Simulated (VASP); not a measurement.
# HgTe (P3_121) in VASP: a series of runs

The runs below take HgTe through single point, relaxation of cell and atoms, with r2SCAN.

Program: VASP 6.6.1. These are calculated values, not measurements. Logs are shortened: lines on timing, memory, paths and dates and some standing lists are left out, and cuts for length are marked.

## 1. The cell of the first run

It takes space group P3_121 (No. 152, trigonal). Conventional cell: a = 4.675 Å, b = 4.675 Å, c = 10.386 Å, α = 90.00°, β = 90.00°, γ = 120.00°. Within 3.7 Å of Hg (site symmetry 2) lie 6 Te at 2.71 to 3.69 Å. Te (site symmetry 2) has 6 Hg at 2.71 to 3.69 Å within 3.7 Å.

## 2. Single point, r2SCAN

POSCAR reads:

```
HgTe
1.0
    4.6750300392      0.0000000000      0.0000000000
   -2.3375150196      4.0486947774      0.0000000000
    0.0000000000      0.0000000000     10.3860693588
Hg Te
3 3
Direct
    0.3089661482      0.3089661482      0.0000000000
    0.0000000000      0.6910338518      0.6666666667
    0.6910338518      0.0000000000      0.3333333333
    0.4889075806      0.4889075806      0.5000000000
    0.0000000000      0.5110924194      0.1666666667
    0.5110924194      0.0000000000      0.8333333333
```

INCAR.step1 reads:

```
PREC = Accurate
ENCUT = 520
ISMEAR = 0
SIGMA = 0.02
LREAL = False
LASPH = True
NELM = 60
NBANDS = 36
GGA = PE
ALGO = Normal
EDIFF = 1E-4
LWAVE = True
LCHARG = False
```

INCAR.step2 reads:

```
PREC = Accurate
ENCUT = 520
EDIFF = 1E-6
ISMEAR = 0
SIGMA = 0.02
LREAL = False
LASPH = True
NELM = 60
ALGO = Normal
ISIF = 2
LWAVE = False
LCHARG = False
METAGGA = R2SCAN
LMIXTAU = True
NBANDS = 36
ISTART = 1
```

KPOINTS reads:

```
regular mesh
0
Gamma
  6 6 4
```

Potentials or basis: VASP PAW PBE potentials, release 64 (Hg, Te).

On the command line:

```console
cat potpaw_PBE.64/Hg/POTCAR potpaw_PBE.64/Te/POTCAR > POTCAR
cp INCAR.step1 INCAR
mpirun -np 1 vasp_std > vasp.out
cp INCAR.step2 INCAR
mpirun -np 1 vasp_std > vasp.out
```

OUTCAR:

```text
PREC = Accurate
   ENCUT = 520
   EDIFF = 1E-6
   ISMEAR = 0
   LREAL = False
   LASPH = True
   NELM = 60
   ISIF = 2
   METAGGA = R2SCAN
   ISTART = 1

 ion  position               nearest neighbor table
   1  0.309  0.309  0.000-   6 2.71   5 2.71   6 3.36   5 3.36   5 3.69   6 3.69
   2  0.000  0.691  0.667-   6 2.71   4 2.71   6 3.36   4 3.36   6 3.69   4 3.69
   3  0.691  0.000  0.333-   5 2.71   4 2.71   5 3.36   4 3.36   5 3.69   4 3.69
   4  0.489  0.489  0.500-   3 2.71   2 2.71   3 3.36   2 3.36   2 3.69   3 3.69
   5  0.000  0.511  0.167-   3 2.71   1 2.71   3 3.36   1 3.36   3 3.69   1 3.69
   6  0.511  0.000  0.833-   2 2.71   1 2.71   2 3.36   1 3.36   2 3.69   1 3.69

  LATTYP: Found a hexagonal cell.
 ALAT       =     4.6750300392
 C/A-ratio  =     2.2216048393

  Lattice vectors:

 A1 = (   4.6750300392,   0.0000000000,   0.0000000000)
 A2 = (  -2.3375150196,   4.0486947774,   0.0000000000)
 A3 = (   0.0000000000,   0.0000000000,  10.3860693588)

Analysis of symmetry for initial positions (statically):
=====================================================================
 Subroutine PRICEL returns:
 Original cell was already a primitive cell.

 Routine SETGRP: Setting up the symmetry group for a
 hexagonal supercell.

 Subroutine GETGRP returns: Found  6 space group operations
 (whereof  2 operations were pure point group operations)
 out of a pool of 24 trial point group operations.

The static configuration has the point symmetry C_2 .
 The point group associated with its full space group is D_3 .

Analysis of symmetry for dynamics (positions and initial velocities):
=====================================================================
 Subroutine PRICEL returns:
 Original cell was already a primitive cell.

 Routine SETGRP: Setting up the symmetry group for a
 hexagonal supercell.

 Subroutine GETGRP returns: Found  6 space group operations
 (whereof  2 operations were pure point group operations)
 out of a pool of 24 trial point group operations.

The dynamic configuration has the point symmetry C_2 .
 The point group associated with its full space group is D_3 .

 Subroutine INISYM returns: Found  6 space group operations
 (whereof  2 operations are pure point group operations),
 and found     1 'primitive' translations

----------------------------------------------------------------------------------------

                                     Primitive cell

  volume of cell :     196.5851

  direct lattice vectors                    reciprocal lattice vectors
     4.675030039  0.000000000  0.000000000     0.213902369  0.123496590  0.000000000
    -2.337515020  4.048694777  0.000000000     0.000000000  0.246993181  0.000000000
     0.000000000  0.000000000 10.386069359     0.000000000  0.000000000  0.096282816

  length of vectors
     4.675030039  4.675030039 10.386069359     0.246993181  0.246993181  0.096282816

  position of ions in fractional coordinates (direct lattice)
     0.308966148  0.308966148  0.000000000
     0.000000000  0.691033852  0.666666667
     0.691033852  0.000000000  0.333333333
     0.488907581  0.488907581  0.500000000
     0.000000000  0.511092419  0.166666667
     0.511092419  0.000000000  0.833333333

  ion indices of the primitive-cell ions
   primitive index   ion index
                 1           1
                 2           2
                 3           3
                 4           4
                 5           5
                 6           6

----------------------------------------------------------------------------------------

 KPOINTS: regular mesh

Automatic generation of k-mesh.
 Grid dimensions read from file:
 generate k-points for:    6    6    4

 Generating k-lattice:

  Cartesian coordinates                     Fractional coordinates (reciprocal lattice)
     0.035650395  0.020582765  0.000000000     0.166666667  0.000000000  0.000000000
     0.000000000  0.041165530  0.000000000     0.000000000  0.166666667  0.000000000
[... 47 lines left out ...]
   NGX = 17   NGY = 17   NGZ = 39

 number of electron      53.9999998 magnetization

 Free energy of the ion-electron system (eV)
  ---------------------------------------------------
  ext. energy  EPLUGINS =         0.00000000
  ---------------------------------------------------
  free energy    TOTEN  =      -225.26924719 eV

  energy without entropy =     -225.26924719  energy(sigma->0) =     -225.26924719

 E-fermi :   3.0823     XC(G=0):  -9.5736

 val. band max:        2.9411691629   @ k =   0.0000   0.0000   0.5000
 cond. band min:       3.8774912173   @ k =   0.0000   0.0000   0.0000
 fundamental gap:      0.9363220544
 Fermi energy:         3.0823050171

 k-point     1 :       0.0000    0.0000    0.0000
  band No.  band energies     occupation
      1      -9.2944      2.00000
      2      -8.3870      2.00000
      3      -8.3870      2.00000
      4      -4.5830      2.00000
      5      -4.5830      2.00000
      6      -4.2978      2.00000
[... 28 lines left out ...]
     35       7.8826      0.00000
     36       8.6588      0.00000

 k-point     2 :       0.1667   -0.0000    0.0000
  band No.  band energies     occupation
      1      -9.1656      2.00000
      2      -8.3723      2.00000
      3      -8.3342      2.00000
      4      -4.6115      2.00000
      5      -4.5954      2.00000
      6      -4.2810      2.00000
[... 28 lines left out ...]
     35       8.0741      0.00000
     36       8.6478      0.00000

 k-point     3 :       0.3333   -0.0000    0.0000
  band No.  band energies     occupation
      1      -8.8620      2.00000
      2      -8.3675      2.00000
      3      -8.2240      2.00000
      4      -4.6040      2.00000
      5      -4.5645      2.00000
      6      -4.2853      2.00000
[... 28 lines left out ...]
     35       8.9246      0.00000
     36       9.4013      0.00000
[... 742 lines left out ...]
 k-point    23 :       0.3333    0.1667    0.5000
  band No.  band energies     occupation
      1      -8.6044      2.00000
      2      -8.5033      2.00000
      3      -8.1191      2.00000
      4      -4.8624      2.00000
      5      -4.2516      2.00000
      6      -4.1975      2.00000
[... 28 lines left out ...]
     35       8.9628      0.00000
     36       9.5957      0.00000

 k-point    24 :       0.3333    0.3333    0.5000
  band No.  band energies     occupation
      1      -8.4778      2.00000
      2      -8.4778      2.00000
      3      -8.1620      2.00000
      4      -4.8531      2.00000
      5      -4.1898      2.00000
      6      -4.1898      2.00000
[... 28 lines left out ...]
     35       9.2926      0.00000
     36       9.2926      0.00000

------------------------ aborting loop because EDIFF is reached ----------------------------------------

  FORCE on cell =-STRESS in cart. coord.  units (eV):
  Direction    XX          YY          ZZ          XY          YZ          ZX
  --------------------------------------------------------------------------------------
  -------------------------------------------------------------------------------------
  Total        0.1577639      0.1577639      0.1900051      0.0000000      0.0000000      0.0000000
  in kB        1.2857828      1.2857828      1.5485500      0.0000000      0.0000000      0.0000000
  external PRESSURE =       1.3733718 kB  Pullay stress =       0.0000000 kB

 VOLUME and BASIS-vectors are now :
 -----------------------------------------------------------------------------
  energy-cutoff  :      520.00
  volume of cell :      196.59
      direct lattice vectors                 reciprocal lattice vectors
     4.675030039  0.000000000  0.000000000     0.213902369  0.123496590  0.000000000
    -2.337515020  4.048694777  0.000000000     0.000000000  0.246993181  0.000000000
     0.000000000  0.000000000 10.386069359     0.000000000  0.000000000  0.096282816

 POSITION                                       TOTAL-FORCE (eV/Angst)
 -----------------------------------------------------------------------------------
      0.72221      1.25091      0.00000         0.003036      0.005259     -0.000000
     -1.61530      2.79779      6.92405         0.003036     -0.005259     -0.000000
      3.23060      0.00000      3.46202        -0.006072      0.000000      0.000000
      1.14283      1.97944      5.19303        -0.018272     -0.031647     -0.000000
     -1.19469      2.06926      1.73101        -0.018272      0.031647     -0.000000
      2.38937      0.00000      8.65506         0.036543      0.000000      0.000000
 -----------------------------------------------------------------------------------
    total drift:                               -0.000003     -0.000006      0.000000

  FREE ENERGIE OF THE ION-ELECTRON SYSTEM (eV)
  ---------------------------------------------------
  free  energy   TOTEN  =      -225.2692471884 eV

  energy  without entropy=     -225.2692471884  energy(sigma->0) =     -225.26924719
```

It took 18 min on 1 thread of Intel Xeon 8259CL, shared host; peak memory 0.43 GiB.

Results:

| Property | Result |
| --- | --- |
| Free energy | -225.2692 eV |
| Pressure | 0.1 GPa |
| Largest force | 0.037 eV/Å |
| Band gap on the k mesh | 0.94 eV (least direct gap 1.11 eV) |

Forces in eV/Å, atoms in the order of the input:
```
Hg   0.003  0.005  0.000
Hg   0.003 -0.005  0.000
Hg  -0.006  0.000  0.000
Te  -0.018 -0.032  0.000
Te  -0.018  0.032  0.000
Te   0.037  0.000  0.000
```

Caveat: the PAW data sets were made with another functional, which shifts forces and pressure a little; spin-orbit coupling is left out, which moves the levels of the heavy elements.

## 3. Single point, r2SCAN

Edit POSCAR of step 2 so:

```diff
@@ -12,3 +12,3 @@
     0.4889075806      0.4889075806      0.5000000000
-    0.0000000000      0.5110924194      0.1666666667
+    1.0000000000      0.5110924194      0.1666666667
     0.5110924194      0.0000000000      0.8333333333
```

INCAR.step1 reads:

```
SYSTEM = HgTe
PREC     = Accurate       ! precision mode
ENCUT    = 520            ! plane-wave cutoff, eV
ISMEAR   = 0              ! smearing method
SIGMA    = 0.05           ! smearing width, eV
LREAL    = .FALSE.        ! projectors in reciprocal space
LASPH    = .TRUE.         ! aspherical terms in the spheres
NELM     = 80             ! most SCF steps
NBANDS   = 36             ! bands
GGA      = PE             ! functional
ALGO     = Normal         ! electronic algorithm
EDIFF    = 1E-4           ! SCF threshold, eV
LWAVE    = .TRUE.         ! write WAVECAR
LCHARG   = .FALSE.        ! write CHGCAR
```

INCAR.step2 reads:

```
SYSTEM = HgTe
PREC     = Accurate       ! precision mode
ENCUT    = 520            ! plane-wave cutoff, eV
EDIFF    = 1E-7           ! SCF threshold, eV
ISMEAR   = 0              ! smearing method
SIGMA    = 0.05           ! smearing width, eV
LREAL    = .FALSE.        ! projectors in reciprocal space
LASPH    = .TRUE.         ! aspherical terms in the spheres
NELM     = 80             ! most SCF steps
ALGO     = Normal         ! electronic algorithm
ISIF     = 2              ! what is computed and relaxed
LWAVE    = .FALSE.        ! write WAVECAR
LCHARG   = .FALSE.        ! write CHGCAR
METAGGA  = R2SCAN         ! meta-GGA
LMIXTAU  = .TRUE.       
NBANDS   = 36             ! bands
ISTART   = 1
```

KPOINTS reads:

```
Automatic mesh
0
G
  6 6 4
  0 0 0
```

Potentials or basis: VASP PAW PBE potentials, release 64 (Hg, Te).

On the command line:

```console
cat potpaw_PBE.64/Hg/POTCAR potpaw_PBE.64/Te/POTCAR > POTCAR
cp INCAR.step1 INCAR
mpirun -np 1 vasp_std > vasp.out
cp INCAR.step2 INCAR
mpirun -np 1 vasp_std > vasp.out
```

It took 18 min on 1 thread of Intel Xeon 8259CL, shared host; peak memory 0.44 GiB.

Results (log left out):

```yaml
Free_energy: -225.2692 eV
Pressure: 0.1 GPa
Largest_force: 0.037 eV/Å
Band_gap_on_the_k_mesh: 0.94 eV (least direct gap 1.11 eV)
```

Forces in eV/Å, atoms in the order of the input:
```
Hg   0.003  0.005  0.000
Hg   0.003 -0.005  0.000
Hg  -0.006  0.000  0.000
Te  -0.018 -0.032  0.000
Te  -0.018  0.032  0.000
Te   0.037  0.000  0.000
```

Levels at points of the mesh, in eV from the valence-band top:
| k point | band 24 | band 25 | band 26 | band 27 | band 28 | band 29 | band 30 | band 31 |
| --- | --- | --- | --- | --- | --- | --- | --- | --- |
| (0.00, 0.00, 0.00) | -1.27 | -0.18 | -0.17 | -0.17 | 0.94 | 2.54 | 2.54 | 3.44 |
| (0.50, 0.00, 0.00) | -2.03 | -1.30 | -1.04 | -0.86 | 1.05 | 1.94 | 2.09 | 2.92 |
| (0.00, 0.00, 0.50) | -1.29 | -0.27 | -0.27 | 0.00 | 1.81 | 1.81 | 2.52 | 2.95 |
| (0.50, 0.00, 0.50) | -2.05 | -1.93 | -1.02 | -0.74 | 1.34 | 1.88 | 2.72 | 2.96 |

Caveat: the PAW data sets were made with another functional, which shifts forces and pressure a little; spin-orbit coupling is left out, which moves the levels of the heavy elements. A k mesh can miss the band edges.

## 4. Relaxation of cell and atoms, r2SCAN

This run uses another cell than the first one, of 32.61 Å³/atom.

POSCAR reads:

```
HgTe
1.0
    4.6554375016      0.0000000000      0.0000000000
   -2.3277187508      4.0317271421      0.0000000000
    0.0000000000      0.0000000000     10.4231886400
Hg Te
3 3
Direct
    0.3161415300      0.3161415300      0.0000000000
    0.0000000000      0.6838584700      0.6666666700
    0.6838584700      0.0000000000      0.3333333300
    0.4855709500      0.4855709500      0.5000000000
    0.0000000000      0.5144290500      0.1666666700
    0.5144290500      0.0000000000      0.8333333300
```

INCAR.step1 reads:

```
PREC     = Accurate       # precision mode
ENCUT    = 600            # plane-wave cutoff, eV
ISMEAR   = 0              # smearing method
SIGMA    = 0.02           # smearing width, eV
LREAL    = F              # projectors in reciprocal space
LASPH    = T              # aspherical terms in the spheres
NELM     = 100            # most SCF steps
GGA      = PE             # functional
ALGO     = Normal         # electronic algorithm
EDIFF    = 1E-4           # SCF threshold, eV
LWAVE    = T              # write WAVECAR
LCHARG   = F              # write CHGCAR
LUSENCCL = F
```

INCAR.step2 reads:

```
PREC     = Accurate       # precision mode
ENCUT    = 600            # plane-wave cutoff, eV
EDIFF    = 1E-6           # SCF threshold, eV
ISMEAR   = 0              # smearing method
SIGMA    = 0.02           # smearing width, eV
LREAL    = F              # projectors in reciprocal space
LASPH    = T              # aspherical terms in the spheres
NELM     = 100            # most SCF steps
ALGO     = Normal         # electronic algorithm
ISIF     = 3              # what is computed and relaxed
LWAVE    = F              # write WAVECAR
LCHARG   = F              # write CHGCAR
METAGGA  = R2SCAN         # meta-GGA
LMIXTAU  = T            
IBRION   = 2              # ionic algorithm
NSW      = 100            # ionic steps
EDIFFG   = -0.005         # ionic threshold
ISTART   = 1            
LUSENCCL = F
```

KPOINTS reads:

```
Automatic mesh
0
Gamma
  6 6 4
```

On the command line:

```console
cat potpaw_PBE.64/Hg/POTCAR potpaw_PBE.64/Te/POTCAR > POTCAR
cp INCAR.step1 INCAR
mpirun -np 1 vasp_std > vasp.out
cp INCAR.step2 INCAR
mpirun -np 1 vasp_std > vasp.out
```

Wall time 11 min (1 × NVIDIA H100 80GB with 1 thread of AMD EPYC 7R13 (Zen 3), shared host); peak memory 1.4 GiB.

The run converged. Its results:

| Quantity | Value |
| --- | --- |
| Free energy | -225.2709 eV |
| Relaxed volume | 32.63 Å³/atom |
| Relaxed cell | a = 4.667 Å, b = 4.667 Å, c = 10.379 Å, α = 90.00°, β = 90.00°, γ = 120.00° |
| Space group after relaxing (to 0.1 Å) | P3_121 (No. 152) |
| Energy gained by relaxing | 0.1 meV/atom |
| Ionic steps | 12 |
| Pressure after relaxing | 0.0 GPa |
| Largest force after relaxing | 0.004 eV/Å |
| Band gap on the k mesh | 0.86 eV (least direct gap 1.04 eV) |

Forces in eV/Å, atoms in the order of the input:
```
Hg  -0.002 -0.004  0.000
Hg  -0.002  0.004  0.000
Hg   0.004  0.000  0.000
Te   0.001  0.002  0.000
Te   0.001 -0.002  0.000
Te  -0.003  0.000  0.000
```

The path:
| step | energy change (eV) | largest force (eV/Å) | pressure (GPa) | volume (Å³) |
| --- | --- | --- | --- | --- |
| 1 | 0.0000 | 0.0066 | -0.02 | 195.64 |
| 2 | -0.0001 | 0.0050 | 0.04 | 195.54 |
| 3 | -0.0002 | 0.0089 | 0.08 | 195.41 |
| 4 | -0.0003 | 0.0047 | 0.06 | 195.51 |
| 5 | -0.0004 | 0.0068 | 0.00 | 195.80 |
| 6 | -0.0004 | 0.0076 | 0.01 | 195.83 |
| 7 | -0.0004 | 0.0105 | -0.02 | 195.89 |
| 8 | -0.0004 | 0.0096 | -0.02 | 195.86 |
| 9 | -0.0004 | 0.0091 | -0.01 | 195.84 |
| 10 | -0.0004 | 0.0066 | -0.01 | 195.81 |
| 11 | -0.0004 | 0.0039 | 0.03 | 195.70 |
| 12 | -0.0004 | 0.0041 | 0.02 | 195.75 |

Final structure:
```
Hg Te
1.0
     4.66670    0.00000    0.00000
    -2.33335    4.04148    0.00000
     0.00000    0.00000   10.37892
Hg Te
3 3
Direct
  0.31574 0.31574 0.00000
  0.00000 0.68426 0.66667
  0.68426 0.00000 0.33333
  0.48555 0.48555 0.50000
  0.00000 0.51445 0.16667
  0.51445 0.00000 0.83333
```

Levels at points of the mesh, in eV from the valence-band top:
| k point | band 24 | band 25 | band 26 | band 27 | band 28 | band 29 | band 30 | band 31 |
| --- | --- | --- | --- | --- | --- | --- | --- | --- |
| (0.00, 0.00, 0.00) | -1.27 | -0.19 | -0.19 | -0.19 | 0.86 | 2.50 | 2.50 | 3.44 |
| (0.50, 0.00, 0.00) | -2.05 | -1.33 | -1.06 | -0.88 | 1.02 | 1.88 | 2.05 | 2.93 |
| (0.00, 0.00, 0.50) | -1.30 | -0.28 | -0.28 | 0.00 | 1.75 | 1.75 | 2.52 | 2.91 |
| (0.50, 0.00, 0.50) | -2.05 | -1.94 | -1.05 | -0.76 | 1.28 | 1.82 | 2.74 | 2.94 |

Caveat: the PAW data sets were made with another functional, which shifts forces and pressure a little; spin-orbit coupling is left out, which moves the levels of the heavy elements. A k mesh can miss the band edges.

## 5. The runs side by side

| task | cell | cutoff (eV) | smearing | gap on the mesh (eV) | pressure (GPa) | largest force (eV/Å) |
| --- | --- | --- | --- | --- | --- | --- |
| single point | a = 4.675, b = 4.675, c = 10.386 Å, angles 90.0, 90.0, 120.0°, 6 atoms, atomic positions A | 520 | gaussian 0.02 eV | 0.94 | 0.1 | 0.04 |
| single point | a = 4.675, b = 4.675, c = 10.386 Å, angles 90.0, 90.0, 120.0°, 6 atoms, atomic positions A | 520 | gaussian 0.05 eV | 0.94 | 0.1 | 0.04 |
| relaxation of cell and atoms | relaxed from a = 4.655, b = 4.655, c = 10.423 Å, angles 90.0, 90.0, 120.0°, 6 atoms, atomic positions B | 600 | gaussian 0.02 eV | 0.86 | 0.0 | - |

Alike in all rows: level r2SCAN; potentials or basis VASP PAW PBE potentials, release 64 (Hg, Te); no spin polarisation; k mesh 6 × 6 × 4.

Caveats: the PAW data sets were made with another functional, which shifts forces and pressure a little; spin-orbit coupling is left out, which moves the levels of the heavy elements.

Total energies depend on the potentials used, so only differences within one code and one set of settings carry meaning.
